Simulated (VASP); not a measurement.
Ge:

```
Ge
1.0
     0.00000    2.82891    2.82891
     2.82891    0.00000    2.82891
     2.82891    2.82891    0.00000
Ge
2
Direct
  0.00000 0.00000 0.00000
  0.25000 0.25000 0.25000
```

Base run:

* Program: VASP 6.6.1
* Functional: PBE
* Potentials or basis: VASP PAW PBE potentials, release 64 (Ge_d)
* Cutoff: 500 eV
* k mesh: 10 × 10 × 10
* Occupations: gaussian, width 0.1 eV
* Spin: no spin polarisation

Its results: band gap on the k mesh 0.03 eV; pressure 3.5 GPa.

The run is repeated on the same cell with these changes: k mesh from 10 × 10 × 10 to 4 × 4 × 4. What comes out?

Band gap on the k mesh 0.04 eV; pressure 4.1 GPa.

Caveats: some runs use coarse meshes; the smearing spreads over this small gap; the cell stands under pressure (at least some runs).

A k mesh can miss the band edges.

Time and hardware: of two timed runs behind this (PBE single point; inputs of 2 atoms), the shorter took 8.6 s of wall time and the longer 48 s, on one MPI rank of Intel Xeon 8481C. The hosts were shared, so the times are rough.
